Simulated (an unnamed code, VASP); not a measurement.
**KRb2GaF6: VASP beside the unnamed code**

File INCAR:

```
SYSTEM = KRb2GaF6
PREC = Accurate ; ENCUT = 600
EDIFF = 1E-6 ; ISMEAR = 0
SIGMA = 0.02 ; LREAL = .False.
LASPH = .True. ; NELM = 80
ALGO = Normal ; ISIF = 3
LWAVE = .False. ; LCHARG = .False.
GGA = PS ; IBRION = 2
NSW = 100 ; EDIFFG = -0.01
```

The input KPOINTS:

```
regular mesh
0
Gamma
  6 6 6
  0 0 0
```

The input POSCAR:

```
KRb2GaF6
1.0
    0.0000000000      4.3785476729      4.3785476729
    4.3785476729      0.0000000000      4.3785476729
    4.3785476729      4.3785476729      0.0000000000
K Rb Ga F
1 2 1 6
Direct
    0.5000000000      0.5000000000      0.5000000000
    0.7500000000      0.7500000000      0.7500000000
    0.2500000000      0.2500000000      0.2500000000
    0.0000000000      0.0000000000      0.0000000000
    0.7834409500      0.2165590500      0.7834409500
    0.2165590500      0.2165590500      0.7834409500
    0.7834409500      0.7834409500      0.2165590500
    0.7834409500      0.2165590500      0.2165590500
    0.2165590500      0.7834409500      0.2165590500
    0.2165590500      0.7834409500      0.7834409500
```

Input for the unnamed code:

```yaml
crystal:
  lattice:
    - [0.0, 4.3785476729, 4.3785476729]
    - [4.3785476729, 0.0, 4.3785476729]
    - [4.3785476729, 4.3785476729, 0.0]
  atoms:
    - { symbol: K, position: [0.5, 0.5, 0.5] }
    - { symbol: Rb, position: [0.75, 0.75, 0.75] }
    - { symbol: Rb, position: [0.25, 0.25, 0.25] }
    - { symbol: Ga, position: [0.0, 0.0, 0.0] }
    - { symbol: F, position: [0.78344095, 0.21655905, 0.78344095] }
    - { symbol: F, position: [0.21655905, 0.21655905, 0.78344095] }
    - { symbol: F, position: [0.78344095, 0.78344095, 0.21655905] }
    - { symbol: F, position: [0.78344095, 0.21655905, 0.21655905] }
    - { symbol: F, position: [0.21655905, 0.78344095, 0.21655905] }
    - { symbol: F, position: [0.21655905, 0.78344095, 0.78344095] }
basis:
  ecutwfc: 420
kpoints:
  mp_grid: { grid: [6, 6, 6] }
hamiltonian:
  xc: pbesol
scf:
  occupations: { method: gaussian, width: 0.02 }
output:
  forces: true
  stress: true
  eigenvalues: true
relax:
  adjacent_minimum: "off"
  f_tol: 0.01
  max_steps: 80
  cell: { stress_tol: 0.05 }
```

Alike in both runs: task relaxation of cell and atoms; functional PBEsol; k mesh 6 × 6 × 6; occupations gaussian, width 0.02 eV; no spin polarisation.

|  | VASP | unnamed code |
| --- | --- | --- |
| version | VASP 6.6.1 | unnamed code |
| potentials or method | VASP PAW PBE potentials, release 64 (K_sv, Rb_sv, Ga_d, F) | scalar-relativistic, plane waves, PAW |
| plane-wave cutoff (eV) | 600 | 420 |
| valence electrons in the cell | 82 | 82 |

|  | VASP | unnamed code | unnamed code less VASP |
| --- | --- | --- | --- |
| gap on the k mesh at the Fermi level, each at its own relaxed structure (eV) | 6.08 | 6.10 | +0.022 |
| relaxed volume (Å³/atom) | 16.99 | 16.99 | +0.002 |
| relaxed length of the cell vector where the two differ most in proportion (Å) | 6.217 | 6.217 | +0.0003 |

VASP's potentials were made for PBE, not for PBEsol.

How long it took:

- unnamed code: 46 s of wall time on 1 thread of an AMD EPYC 7R43 (Zen 3), started by `dft run input.yaml --threads 1 --pin off --max-ram 2560MiB --backend cpu --events-out ev --progress --plain --runs-dir out`.

Each time is that of a single run on a shared host, so it is rough. The unnamed code's time covers its whole relaxation, of 6 steps. The unnamed code was a development build. These times show the scale of the cost.
